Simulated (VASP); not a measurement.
Input of a VASP 6.6.1 run:

The input INCAR:

```
PREC = Accurate
ENCUT = 600
EDIFF = 1E-6
ISMEAR = 0
SIGMA = 0.15
LREAL = False
LASPH = True
NELM = 120
ALGO = Normal
ISIF = 2
LWAVE = False
LCHARG = False
GGA = PE
NBANDS = 34
GGA_COMPAT = False
```

File KPOINTS:

```
regular mesh
0
Gamma
  4 4 1
```

POSCAR

```
Hf2TaN4
1.0
    3.4571025805      0.0000000000      0.0000000000
   -1.7285512902      2.9939386582      0.0000000000
    0.0000000000      0.0000000000      8.9183085120
Hf Ta N
2 1 4
Direct
    0.6666666667      0.3333333333      0.6611054904
    0.3333333333      0.6666666667      0.3388945096
    0.0000000000      0.0000000000      0.0000000000
    0.6666666667      0.3333333333      0.8979213641
    0.3333333333      0.6666666667      0.1020786359
    0.6666666667      0.3333333333      0.3880047332
    0.3333333333      0.6666666667      0.6119952668
```

Potentials or basis: VASP PAW PBE potentials, release 64 (Hf_pv, Ta_pv, N).

Command:

```sh
$ cat potpaw_PBE.64/Hf_pv/POTCAR potpaw_PBE.64/Ta_pv/POTCAR potpaw_PBE.64/N/POTCAR > POTCAR
$ mpirun -np 1 vasp_std > vasp.out
```

Q: What does it give for the largest force?

A: 0.107 eV/Å.

Q: Estimate the band gap on the k mesh.

A: Zero (an odd number of electrons rules out a gap without spin polarisation).

Q: Predict the pressure.

A: -0.6 GPa.

Stress tensor (GPa, compression positive):
```
-0.16  0.00  0.00
 0.00 -0.16  0.00
 0.00  0.00 -1.49
```

Caveat: the k points lie up to 0.70 Å⁻¹ apart, too coarse for converged energies and pressures of a metal; spin-orbit coupling is left out, which moves the levels of the heavy elements; an odd number of electrons without spin polarisation forces a metal; a magnetic or distorted state may lie lower.

Cost: the PBE single point behind this (7 atoms in its input) took 26 s of wall time on one MPI rank of Intel Xeon 8481C. The host was shared, so the time is rough.
